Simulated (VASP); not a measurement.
# SrO (rocksalt type) (I4/mmm) in VASP: single point with PBE

Aim: the single point of SrO (rocksalt type) with PBE.

All numbers are computed with VASP 6.6.1; they aren't measurements. Logs are shortened: lines on timing, memory, paths and dates and some standing lists are left out, and cuts for length are marked.

**1. The cell of the first run**

The structure is tetragonal, space group I4/mmm (No. 139). The conventional cell has a = 3.749 Å, b = 3.749 Å, c = 4.987 Å, α = 90.00°, β = 90.00°, γ = 90.00°. Within 3.3 Å of Sr (site symmetry 4/mmm) lie 6 O at 2.49 to 2.65 Å. O (site symmetry 4/mmm) has 6 Sr at 2.49 to 2.65 Å within 3.3 Å.

**2. Single point, PBE (z stretched by -4 % at fixed volume)**

Contents of INCAR:

```
SYSTEM = SrO
PREC     = Accurate       ! precision mode
ENCUT    = 520            ! plane-wave cutoff, eV
EDIFF    = 1E-6           ! SCF threshold, eV
ISMEAR   = -1             ! smearing method
SIGMA    = 0.03           ! smearing width, eV
LREAL    = .FALSE.        ! projectors in reciprocal space
LASPH    = .TRUE.         ! aspherical terms in the spheres
NELM     = 80             ! most SCF steps
ALGO     = Normal         ! electronic algorithm
ISIF     = 2              ! what is computed and relaxed
LWAVE    = .FALSE.        ! write WAVECAR
LCHARG   = .FALSE.        ! write CHGCAR
GGA      = PE             ! functional
NBANDS   = 15             ! bands
```

Contents of KPOINTS:

```
regular mesh
0
G
  13 13 13
  0 0 0
```

Contents of POSCAR:

```
SrO
1.0
    0.0000000000      2.6509668179      2.4935101550
    2.6509668179      0.0000000000      2.4935101550
    2.6509668179      2.6509668179      0.0000000000
Sr O
1 1
Direct
    0.0000000000      0.0000000000      0.0000000000
    0.5000000000      0.5000000000      0.5000000000
```

Potentials or basis: VASP PAW PBE potentials, release 64 (Sr_sv, O).

The run is started by

```
$ cat potpaw_PBE.64/Sr_sv/POTCAR potpaw_PBE.64/O/POTCAR > POTCAR
$ mpirun -np 1 vasp_std > vasp.out
```

OUTCAR:

```text
SYSTEM = SrO
   PREC = Accurate
   ENCUT = 520
   EDIFF = 1E-6
   ISMEAR = -1
   LREAL = .FALSE.
   LASPH = .TRUE.
   NELM = 80
   ISIF = 2
   GGA = PE

 ion  position               nearest neighbor table
   1  0.000  0.000  0.000-   2 2.49   2 2.49   2 2.65   2 2.65   2 2.65   2 2.65
   2  0.500  0.500  0.500-   1 2.49   1 2.49   1 2.65   1 2.65   1 2.65   1 2.65

  LATTYP: Found a body centered tetragonal cell.
 ALAT       =     3.7490332273
 C/A-ratio  =     1.3302150202

  Lattice vectors:

 A1 = (   0.0000000000,  -2.6509668179,  -2.4935101550)
 A2 = (   0.0000000000,   2.6509668179,  -2.4935101550)
 A3 = (   2.6509668179,   0.0000000000,   2.4935101550)

Analysis of symmetry for initial positions (statically):
=====================================================================
 Subroutine PRICEL returns:
 Original cell was already a primitive cell.

 Routine SETGRP: Setting up the symmetry group for a
 body centered tetragonal supercell.

 Subroutine GETGRP returns: Found 16 space group operations
 (whereof 16 operations were pure point group operations)
 out of a pool of 16 trial point group operations.

The static configuration has the point symmetry D_4h.

Analysis of symmetry for dynamics (positions and initial velocities):
=====================================================================
 Subroutine PRICEL returns:
 Original cell was already a primitive cell.

 Routine SETGRP: Setting up the symmetry group for a
 body centered tetragonal supercell.

 Subroutine GETGRP returns: Found 16 space group operations
 (whereof 16 operations were pure point group operations)
 out of a pool of 16 trial point group operations.

The dynamic configuration has the point symmetry D_4h.

 Subroutine INISYM returns: Found 16 space group operations
 (whereof 16 operations are pure point group operations),
 and found     1 'primitive' translations

----------------------------------------------------------------------------------------

                                     Primitive cell

  volume of cell :      35.0469

  direct lattice vectors                    reciprocal lattice vectors
     0.000000000  2.650966818  2.493510155    -0.188610433  0.188610433  0.200520539
     2.650966818  0.000000000  2.493510155     0.188610433 -0.188610433  0.200520539
     2.650966818  2.650966818  0.000000000     0.188610433  0.188610433 -0.200520539

  length of vectors
     3.639398022  3.639398022  3.749033227     0.333700880  0.333700880  0.333700880

  position of ions in fractional coordinates (direct lattice)
     0.000000000  0.000000000  0.000000000
     0.500000000  0.500000000  0.500000000

  ion indices of the primitive-cell ions
   primitive index   ion index
                 1           1
                 2           2

----------------------------------------------------------------------------------------

 KPOINTS: regular mesh

Automatic generation of k-mesh.
 Grid dimensions read from file:
 generate k-points for:   13   13   13

 Generating k-lattice:

  Cartesian coordinates                     Fractional coordinates (reciprocal lattice)
    -0.014508495  0.014508495  0.015424657     0.076923077  0.000000000  0.000000000
     0.014508495 -0.014508495  0.015424657     0.000000000  0.076923077  0.000000000
     0.014508495  0.014508495 -0.015424657     0.000000000  0.000000000  0.076923077

  Length of vectors
     0.025669298  0.025669298  0.025669298

  Shift w.r.t. Gamma in fractional coordinates (k-lattice)
     0.000000000  0.000000000  0.000000000

 Subroutine IBZKPT returns following result:
 ===========================================

 Found    196 irreducible k-points:

 Following reciprocal coordinates:
            Coordinates               Weight
  0.000000  0.000000  0.000000      1.000000
  0.076923 -0.000000  0.000000      8.000000
  0.153846 -0.000000  0.000000      8.000000
  0.230769 -0.000000  0.000000      8.000000
  0.307692 -0.000000  0.000000      8.000000
  0.384615 -0.000000  0.000000      8.000000
[... 16 lines left out ...]
  0.384615  0.153846  0.000000      8.000000
  0.461538  0.153846  0.000000      8.000000
 [... further k-points ...]
   k-points           NKPTS =    196   k-points in BZ     NKDIM =    196   number of bands    NBANDS=     15
   number of dos      NEDOS =    301   number of ions     NIONS =      2
   total plane-waves  NPLWV =  21952
   dimension x,y,z NGX =    28 NGY =   28 NGZ =   28
   dimension x,y,z NGXF=    56 NGYF=   56 NGZF=   56
   ions per type =               1   1
   NGX,Y,Z   is equivalent  to a cutoff of  12.79, 12.79, 12.42 a.u.
   NGXF,Y,Z  is equivalent  to a cutoff of  25.58, 25.58, 24.83 a.u.
 SYSTEM =  SrO
   PREC   = accura    normal or accurate (medium, high low for compatibility)
   ISTART =      0    job   : 0-new  1-cont  2-samecut
   ICHARG =      2    charge: 1-file 2-atom 10-const
   ISPIN  =      1    spin polarized calculation?
   LNONCOLLINEAR =      F non collinear calculations
   LSORBIT =      F    spin-orbit coupling
   LASPH  =      T    aspherical Exc in radial PAW
   ENCUT  =  520.0 eV  38.22 Ry    6.18 a.u.   6.77  6.77  6.97*2*pi/ulx,y,z
   NELM   =     80;   NELMIN=  2; NELMDL= -5     # of ELM steps
   EDIFF  = 0.1E-05   stopping-criterion for ELM
   LREAL  =      F    real-space projection
   EDIFFG = 0.1E-04   stopping-criterion for IOM
   NSW    =      0    number of steps for IOM
   IBRION =     -1    ionic relax: 0-MD 1-quasi-New 2-CG
   NFREE  =      0    steps in history (QN), initial steepest desc. (CG)
   ISIF   =      2    stress and relaxation
   ISYM   =      2    0-nonsym 1-usesym 2-fastsym
   POTIM  = 0.5000    time-step for ionic-motion
   TEBEG  =    0.0;   TEEND  =   0.0 temperature during run
   PSTRESS=    0.0 pullay stress
   NELECT =      16.0000    total number of electrons
   NUPDOWN=      -1.0000    fix difference up-down
   EMIN   =  10.00;   EMAX   =-10.00  energy-range for DOS
   EFERMI =   0.00;   METHOD = LEGACY
   ISMEAR =    -1;   SIGMA  =   0.03  broadening in eV -4-tet -1-fermi 0-gaus
   EFERMI_NEDOS =   21; number of points for ismear=-14 and -15
   IALGO  =     38    algorithm
   IMIX   =      4    mixing-type and parameters
     AMIX     =   0.40;   BMIX     =  1.00
     AMIX_MAG =   1.60;   BMIX_MAG =  1.00
  volume/ion in A,a.u.               =      17.52       118.25
  Fermi-wavevector in a.u.,A,eV,Ry     =   1.260564  2.382121 21.619953  1.589022
  Thomas-Fermi vector in A             =   2.394067
   LORBIT       =      0    0 simple, 1 ext, 2 COOP (PROOUT), +10 PAW based schemes
   GGA     = PE    functional components
   LHFCALC =     F    Hartree Fock is set to
   AEXX    =    0.0000 exact exchange contribution
   IVDW    =     0    specifies the selected vdW correction
   LEPSILON=     F    determine dielectric tensor
   LRPA    =     F    only Hartree local field effects (RPA)
 non-spin polarized calculation
  energy-cutoff  :      520.00
  volume of cell :       35.05
 maximum number of plane-waves:       956
   NGX = 13   NGY = 13   NGZ = 13

 number of electron      16.0000003 magnetization

 Free energy of the ion-electron system (eV)
  ---------------------------------------------------
  ext. energy  EPLUGINS =         0.00000000
  ---------------------------------------------------
  free energy    TOTEN  =       -12.01911358 eV

  energy without entropy =      -12.01911358  energy(sigma->0) =      -12.01911358

 E-fermi :   2.3222     XC(G=0):  -9.8758

 val. band max:        1.6761617695   @ k =   0.0000   0.0000   0.0000
 cond. band min:       4.6896340515   @ k =   0.4615   0.4615   0.0000
 fundamental gap:      3.0134722821
 Fermi energy:         2.3222095281

 k-point     1 :       0.0000    0.0000    0.0000
  band No.  band energies     occupation
      1     -30.9594      2.00000
      2     -13.5383      2.00000
      3     -12.6446      2.00000
      4     -12.6446      2.00000
      5     -12.6089      2.00000
      6       1.4530      2.00000
      7       1.4530      2.00000
      8       1.6762      2.00000
      9       5.2111      0.00000
     10       7.5436      0.00000
     11       7.5436      0.00000
     12       7.9785      0.00000
     13       9.3697      0.00000
     14      10.2961      0.00000
     15      14.1163      0.00000

 k-point     2 :       0.0769   -0.0000    0.0000
  band No.  band energies     occupation
      1     -30.9525      2.00000
      2     -13.7125      2.00000
      3     -12.6518      2.00000
      4     -12.6321      2.00000
      5     -12.4650      2.00000
      6       1.2971      2.00000
      7       1.3824      2.00000
      8       1.5633      2.00000
      9       5.4873      0.00000
     10       7.5393      0.00000
     11       7.6655      0.00000
     12       8.0173      0.00000
     13       9.5160      0.00000
     14      10.4569      0.00000
     15      14.5029      0.00000

 k-point     3 :       0.1538   -0.0000    0.0000
  band No.  band energies     occupation
      1     -30.9335      2.00000
      2     -14.0514      2.00000
      3     -12.6715      2.00000
      4     -12.6385      2.00000
      5     -12.1686      2.00000
      6       0.8868      2.00000
      7       1.1966      2.00000
      8       1.3209      2.00000
      9       6.1866      0.00000
     10       7.4860      0.00000
     11       8.0178      0.00000
     12       8.2587      0.00000
     13       9.9253      0.00000
     14      10.9003      0.00000
     15      15.5099      0.00000
[... 343 lines left out ...]
 k-point    23 :       0.3846    0.1538    0.0000
  band No.  band energies     occupation
      1     -30.8482      2.00000
      2     -14.7510      2.00000
      3     -12.8270      2.00000
      4     -12.7800      2.00000
      5     -11.6231      2.00000
      6      -0.0530      2.00000
      7       0.6893      2.00000
      8       0.8665      2.00000
      9       6.7344      0.00000
     10       8.1536      0.00000
     11      10.1820      0.00000
     12      10.1939      0.00000
     13      11.5095      0.00000
     14      13.0177      0.00000
     15      17.0746      0.00000

 k-point    24 :       0.4615    0.1538    0.0000
  band No.  band energies     occupation
      1     -30.8308      2.00000
      2     -14.8441      2.00000
      3     -12.8317      2.00000
      4     -12.7969      2.00000
      5     -11.6307      2.00000
      6      -0.1491      2.00000
      7       0.5829      2.00000
      8       0.6939      2.00000
      9       7.1419      0.00000
     10       8.6513      0.00000
     11      10.4396      0.00000
     12      10.6876      0.00000
     13      12.3376      0.00000
     14      13.3891      0.00000
     15      15.9425      0.00000

 [... further k-points ...]

------------------------ aborting loop because EDIFF is reached ----------------------------------------

  FORCE on cell =-STRESS in cart. coord.  units (eV):
  Direction    XX          YY          ZZ          XY          YZ          ZX
  --------------------------------------------------------------------------------------
  -------------------------------------------------------------------------------------
  Total       -0.3250959     -0.3250959      1.4957304      0.0000000      0.0000000      0.0000000
  in kB      -14.8618336    -14.8618336     68.3776508      0.0000000      0.0000000      0.0000000
  external PRESSURE =      12.8846612 kB  Pullay stress =       0.0000000 kB

 VOLUME and BASIS-vectors are now :
 -----------------------------------------------------------------------------
  energy-cutoff  :      520.00
  volume of cell :       35.05
      direct lattice vectors                 reciprocal lattice vectors
     0.000000000  2.650966818  2.493510155    -0.188610433  0.188610433  0.200520539
     2.650966818  0.000000000  2.493510155     0.188610433 -0.188610433  0.200520539
     2.650966818  2.650966818  0.000000000     0.188610433  0.188610433 -0.200520539

 POSITION                                       TOTAL-FORCE (eV/Angst)
 -----------------------------------------------------------------------------------
      0.00000      0.00000      0.00000         0.000000     -0.000000      0.000000
      2.65097      2.65097      2.49351        -0.000000      0.000000      0.000000
 -----------------------------------------------------------------------------------
    total drift:                                0.000000      0.000000      0.000000

  FREE ENERGIE OF THE ION-ELECTRON SYSTEM (eV)
  ---------------------------------------------------
  free  energy   TOTEN  =       -12.0191135788 eV

  energy  without entropy=      -12.0191135788  energy(sigma->0) =      -12.01911358
```

Wall time 43 s (1 thread of Intel Xeon 6975P-C (Granite Rapids), shared host); peak memory 0.23 GiB.

What came out:

```yaml
Free_energy: -12.0191 eV
Pressure: 1.3 GPa
Band_gap_on_the_k_mesh: 3.01 eV (least direct gap 3.33 eV)
```

Levels at points of the mesh, in eV from the valence-band top:
```tsv
k point	band 5	band 6	band 7	band 8	band 9	band 10	band 11	band 12
(0.00, 0.00, 0.00)	-14.29	-0.22	-0.22	0.00	3.53	5.87	5.87	6.30
```

Caveat: an odd mesh through Γ misses points on the zone boundary, where band edges can lie.
